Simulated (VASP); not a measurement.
BaNbI6:

```xyz
8
Lattice="0.0000 6.5000 6.5000 6.5000 0.0000 6.5000 6.5000 6.5000 0.0000" Properties=species:S:1:pos:R:3 pbc="T T T"
Ba    0.0000    0.0000    0.0000
Nb    6.5000    6.5000    6.5000
I     3.3348    6.5000    6.5000
I     6.5000    3.3348    6.5000
I     6.5000    6.5000    3.3348
I     9.6652    6.5000    6.5000
I     6.5000    9.6652    6.5000
I     6.5000    6.5000    9.6652
```

```yaml
Program: VASP 6.6.1
Task: relaxation of cell and atoms
Functional: PBE
Potentials_or_basis: VASP PAW PBE potentials, release 64 (Ba_sv, Nb_sv, I)
Cutoff: 600 eV
k_mesh: 2 × 2 × 2
Occupations: gaussian, width 0.1 eV
Spin: no spin polarisation
```

At the start: pressure -2.4 GPa; volume 68.66 Å³/atom.

Q: How do energy, volume and symmetry change on relaxing?

A: Over 9 steps the energy falls by 285.8 meV/atom and the volume is 60.15 Å³/atom (-12.4 %); space group Fm-3m (No. 225, to 0.1 Å) before and after.

Step by step:
| step | energy change (eV) | largest force (eV/Å) | pressure (GPa) | volume (Å³) |
| --- | --- | --- | --- | --- |
| 1 | 0.0000 | 1.7959 | -2.41 | 549.25 |
| 2 | -1.6722 | 1.3653 | -0.63 | 471.04 |
| 3 | -1.8925 | 0.7777 | 1.32 | 435.58 |
| 4 | -1.8977 | 0.8658 | 1.03 | 439.65 |
| 5 | -2.1782 | 0.2750 | 0.80 | 453.20 |
| 6 | -2.2467 | 0.1836 | 0.78 | 464.64 |
| 7 | -2.2713 | 0.1766 | -0.41 | 490.52 |
| 8 | -2.2854 | 0.0477 | 0.01 | 480.46 |
| 9 | -2.2861 | 0.0290 | 0.00 | 481.24 |

Final structure:
```yaml
crystal:
  lattice:
    - [0.00000, 6.21979, 6.21979]
    - [6.21979, 0.00000, 6.21979]
    - [6.21979, 6.21979, 0.00000]
  atoms:
    - { symbol: Ba, position: [0.00000, 0.00000, 0.00000] }
    - { symbol: Nb, position: [0.50000, 0.50000, 0.50000] }
    - { symbol: I, position: [0.72478, 0.27522, 0.27522] }
    - { symbol: I, position: [0.27522, 0.72478, 0.27522] }
    - { symbol: I, position: [0.27522, 0.27522, 0.72478] }
    - { symbol: I, position: [0.27522, 0.72478, 0.72478] }
    - { symbol: I, position: [0.72478, 0.27522, 0.72478] }
    - { symbol: I, position: [0.72478, 0.72478, 0.27522] }
```

Caveat: the k points lie up to 0.44 Å⁻¹ apart in the final cell, too coarse for converged energies and pressures of a metal; an odd number of electrons without spin polarisation forces a metal; a magnetic or distorted state may lie lower.

The PBE cell relaxation behind this (8 atoms in its input) took 35 min on one MPI rank of virtual AMD Turin. The command was `mpirun -np 1 vasp_std > vasp.out`. The host was shared, so the time is rough.
